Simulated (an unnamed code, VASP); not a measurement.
# One calculation of Rb, two programs

The input INCAR:

```
PREC = Accurate
ENCUT = 520
EDIFF = 1E-6
ISMEAR = 0
SIGMA = 0.15
LREAL = False
LASPH = True
NELM = 100
ALGO = Fast
ISIF = 2
LWAVE = False
LCHARG = False
GGA = PS
NBANDS = 10
```

KPOINTS

```
regular mesh
0
Gamma
  14 14 14
```

File POSCAR:

```
Rb
1.0
   -3.1497870668      3.1497870668      2.2268994562
    3.1497870668     -3.1497870668      2.2268994562
    3.1497870668      3.1497870668     -2.2268994562
Rb
1
Direct
    0.0000000000      0.0000000000      0.0000000000
```

Input for the unnamed code:

```yaml
crystal:
  lattice:
    - [-3.1497870668, 3.1497870668, 2.2268994562]
    - [3.1497870668, -3.1497870668, 2.2268994562]
    - [3.1497870668, 3.1497870668, -2.2268994562]
  atoms:
    - { symbol: Rb, position: [0.0, 0.0, 0.0] }
basis:
  ecutwfc: 420
kpoints:
  mp_grid: { grid: [14, 14, 14] }
hamiltonian:
  xc: pbesol
scf:
  occupations: { method: gaussian, width: 0.15 }
output:
  forces: true
  stress: true
  eigenvalues: true
```

Alike in both runs: task single point; functional PBEsol; k mesh 14 × 14 × 14; occupations gaussian, width 0.15 eV; no spin polarisation.

|  | VASP | unnamed code |
| --- | --- | --- |
| version | VASP 6.6.1 | unnamed code |
| potentials or method | VASP PAW PBE potentials, release 64 (Rb_sv) | scalar-relativistic, plane waves, PAW |
| plane-wave cutoff (eV) | 520 | 420 |
| valence electrons in the cell | 9 | 9 |

```tsv
	VASP	unnamed code	unnamed code less VASP
gap on the k mesh at the Fermi level (eV)	none	none	-
pressure (GPa)	0.0	0.0	0.00
traceless stress, the component that is largest in VASP (GPa)	0.56	0.56	-0.001
```

VASP's potentials were made for PBE, not for PBEsol. A gap of «none» marks a metal or a gap that the smearing closes.
